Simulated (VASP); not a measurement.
A run of VASP 6.6.1 is set up as follows.

Contents of INCAR:

```
SYSTEM = PbF2
  PREC = Accurate
  ENCUT = 520
  EDIFF = 1E-8
  ISMEAR = -1
  SIGMA = 0.03
  LREAL = .FALSE.
  LASPH = .TRUE.
  NELM = 120
  ALGO = Normal
  ISIF = 2
  LWAVE = .FALSE.
  LCHARG = .FALSE.
  GGA = CA
  LEFG = .TRUE.
  NBANDS = 21
  GGA_COMPAT = .FALSE.
```

File KPOINTS:

```
Automatic mesh
0
G
  7 7 7
  0 0 0
```

The input POSCAR:

```
PbF2
1.0
    0.0000000000      2.9698500000      2.9104530000
    2.9698500000      0.0000000000      2.9104530000
    2.9698500000      2.9698500000      0.0000000000
Pb F
1 2
Direct
    0.0000000000      0.0000000000      0.0000000000
    0.2500000000      0.2500000000      0.2500000000
    0.7500000000      0.7500000000      0.7500000000
```

Potentials or basis: VASP PAW LDA potentials, release 64 (Pb_d, F).

Launch:

```console
$ cat potpaw_LDA.64/Pb_d/POTCAR potpaw_LDA.64/F/POTCAR > POTCAR
$ mpirun -np 1 vasp_std > vasp.out
```

Task: Predict the pressure.

Result: -3.6 GPa.

Task: What does it give for the band gap on the k mesh?

Result: 4.17 eV (least direct gap 4.47 eV).

Electric field gradients, principal values (V/Å²):
```
atom   least  middle  greatest (by size)
1 Pb  -3.809  -3.810               7.619
 2 F   2.125   2.127              -4.253
 3 F   2.125   2.127              -4.253
```

Caveat: the cell differs from its parent crystal (zz strain of -2 %); the cell stands under tension; without QUAD_EFG the Cq values of the log hold for a quadrupole moment of 1 mb, not for the nuclei; spin-orbit coupling is left out, which moves the levels of the heavy elements. A k mesh can miss the band edges.

The VASP run behind this (3 atoms in its input) took 32 s (wall time) on one MPI rank of Intel Xeon (Emerald Rapids). The host was shared with other jobs, which can slow a run.
